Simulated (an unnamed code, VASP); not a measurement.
## Zr in VASP and in the unnamed code

Contents of INCAR:

```
PREC = Accurate
ENCUT = 520
EDIFF = 1E-6
ISMEAR = 0
SIGMA = 0.15
LREAL = False
LASPH = True
NELM = 100
ALGO = Fast
ISIF = 2
LWAVE = False
LCHARG = False
GGA = PE
NBANDS = 12
```

The input KPOINTS:

```
regular mesh
0
Gamma
  20 20 20
```

POSCAR

```
Zr
1.0
   -0.7129595024      1.9606386315      1.9606386315
    1.9606386315     -0.7129595024      1.9606386315
    1.9606386315      1.9606386315     -0.7129595024
Zr
1
Direct
    0.0000000000      0.0000000000      0.0000000000
```

Input for the unnamed code:

```yaml
crystal:
  lattice:
    - [-0.7129595024, 1.9606386315, 1.9606386315]
    - [1.9606386315, -0.7129595024, 1.9606386315]
    - [1.9606386315, 1.9606386315, -0.7129595024]
  atoms:
    - { symbol: Zr, position: [0.0, 0.0, 0.0] }
basis:
  ecutwfc: 420
kpoints:
  mp_grid: { grid: [20, 20, 20] }
hamiltonian:
  xc: pbe
scf:
  occupations: { method: gaussian, width: 0.15 }
output:
  forces: true
  stress: true
  eigenvalues: true
```

Alike in both runs: task single point; functional PBE; k mesh 20 × 20 × 20; occupations gaussian, width 0.15 eV; no spin polarisation.

|  | VASP | unnamed code |
| --- | --- | --- |
| version | VASP 6.6.1 | unnamed code |
| potentials or method | VASP PAW PBE potentials, release 64 (Zr_sv) | scalar-relativistic, plane waves, PAW |
| plane-wave cutoff (eV) | 520 | 420 |
| valence electrons in the cell | 12 | 12 |

The unnamed code gave:

* gap on the k mesh at the Fermi level (eV): none
* pressure (GPa): 4.6
* traceless stress, the component that is largest in VASP (GPa): 5.86

Q: Estimate VASP's values.

A: gap on the k mesh at the Fermi level (eV): none; pressure (GPa): 4.7; traceless stress, the component that is largest in VASP (GPa): 5.87.

A gap of «none» marks a metal or a gap that the smearing closes. The functional is the same, so the differences come from potentials, cutoffs and numerics.
